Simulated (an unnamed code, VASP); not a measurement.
## Two plane-wave programs on MgO

```
CELL_PARAMETERS angstrom
0.00000 2.05952 2.09294
2.05952 0.00000 2.09294
2.05952 2.05952 0.00000
ATOMIC_POSITIONS crystal
Mg 0.00000 0.00000 0.00000
O 0.50000 0.50000 0.50000
```

Alike in both runs: task single point; functional LDA; k mesh 8 × 8 × 8; no spin polarisation.

|  | VASP | unnamed code |
| --- | --- | --- |
| version | VASP 6.6.1 | unnamed code |
| potentials or method | VASP PAW LDA potentials, release 64 (Mg, O), cutoff 600 eV | scalar-relativistic, plane waves, PAW |
| occupations | gaussian, width 0.01 eV | fixed |
| valence electrons in the cell | 8 | 16 |

|  | VASP | unnamed code | unnamed code less VASP |
| --- | --- | --- | --- |
| gap on the k mesh at the Fermi level (eV) | 5.15 | 5.15 | +0.003 |
| least direct gap on the mesh (eV) | 5.15 | 5.15 | +0.003 |
| pressure (GPa) | 0.4 | 2.6 | +2.14 |
| traceless stress, the component that is largest in VASP (GPa) | -2.60 | -2.58 | +0.025 |

LDA's correlation is that of Perdew and Zunger in VASP and of Perdew and Wang (1992) in the unnamed code. VASP's potentials hold 8 valence electrons a cell and the unnamed code's 16, so a difference there can come from the potentials and not from the codes.

Cost of the runs:

|  | VASP | unnamed code |
| --- | --- | --- |
| wall time | not given | 0.48 s |
| run on | 1 core | 4 threads |
| processor | Intel Xeon 8259CL | Arm Neoverse V1 |
| launch command | `mpirun -np 1 vasp_std > vasp.out` | `dft run input.yaml --threads 4 --pin off --max-ram 10240MiB --backend cpu --events-out ev --progress --plain --runs-dir out` |

Each time is that of a single run on a host shared with other jobs, which can slow it. A time includes anything else that the run computed. The unnamed code was a development build. These times show the scale of the cost.
